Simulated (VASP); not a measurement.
Wanted: the native input for a VASP 6.6.1 run.

```yaml
Task: relaxation of cell and atoms
Functional: PBE
Potentials_or_basis: VASP PAW PBE potentials, release 64 (Li_sv, Sc_sv)
Cutoff: 600 eV
k_mesh: 6 × 6 × 8
Occupations: gaussian, width 0.1 eV
Spin: no spin polarisation
Dipole_correction: no
Further_INCAR_settings: ALGO = Fast; EDIFF = 1e-06; IBRION = 2; EDIFFG = -0.01; NSW = 100; ISIF = 3
```

The structure of Li3Sc lies in POSCAR:

```
Li3Sc
1.0
    6.2314559140      0.0000000000      0.0000000000
   -3.1157279570      5.3965991241      0.0000000000
    0.0000000000      0.0000000000      4.9326660000
Li Sc
6 2
Direct
    0.3217400000      0.1608700000      0.7500000000
    0.8391300000      0.1608700000      0.7500000000
    0.8391300000      0.6782600000      0.7500000000
    0.6782600000      0.8391300000      0.2500000000
    0.1608700000      0.8391300000      0.2500000000
    0.1608700000      0.3217400000      0.2500000000
    0.6666666700      0.3333333300      0.2500000000
    0.3333333300      0.6666666700      0.7500000000
```

One way to write it, as run:

INCAR

```
SYSTEM = Li3Sc
  ALGO = Fast
  EDIFF = 1E-6
  EDIFFG = -0.01
  ENCUT = 600
  GGA = PE
  IBRION = 2
  ISIF = 3
  ISMEAR = 0
  LASPH = .True.
  LCHARG = .False.
  LREAL = .False.
  LWAVE = .False.
  NELM = 60
  NSW = 100
  PREC = Accurate
  SIGMA = 0.1
```

KPOINTS

```
k-points
0
Gamma
  6 6 8
  0 0 0
```

Potentials or basis: VASP PAW PBE potentials, release 64 (Li_sv, Sc_sv).

Launch:

```console
$ cat potpaw_PBE.64/Li_sv/POTCAR potpaw_PBE.64/Sc_sv/POTCAR > POTCAR
$ mpirun -np 1 vasp_std > vasp.out
```

It gave:

| Property | Result |
| --- | --- |
| Relaxed volume | 20.69 Å³/atom |
| Relaxed cell | a = 6.208 Å, b = 6.208 Å, c = 4.959 Å, α = 90.00°, β = 90.00°, γ = 120.00° |
| Space group after relaxing (to 0.1 Å) | P6_3/mmc (No. 194) |
| Energy gained by relaxing | 0.3 meV/atom |
| Ionic steps | 5 |
| Pressure after relaxing | 0.0 GPa |
| Largest force after relaxing | 0.010 eV/Å |
| Band gap on the k mesh | zero (bands 20 and 21 overlap by 0.47 eV) |

Caveat: the cutoff is under 1.25 times the usual one of these potentials, so pressure, stress and relaxed cells hold a basis-set (Pulay) error.

Run time: 61 min on 1 thread of Oxide Virtual Turin-like Processor, with other jobs on the host, peak memory 0.39 GiB.
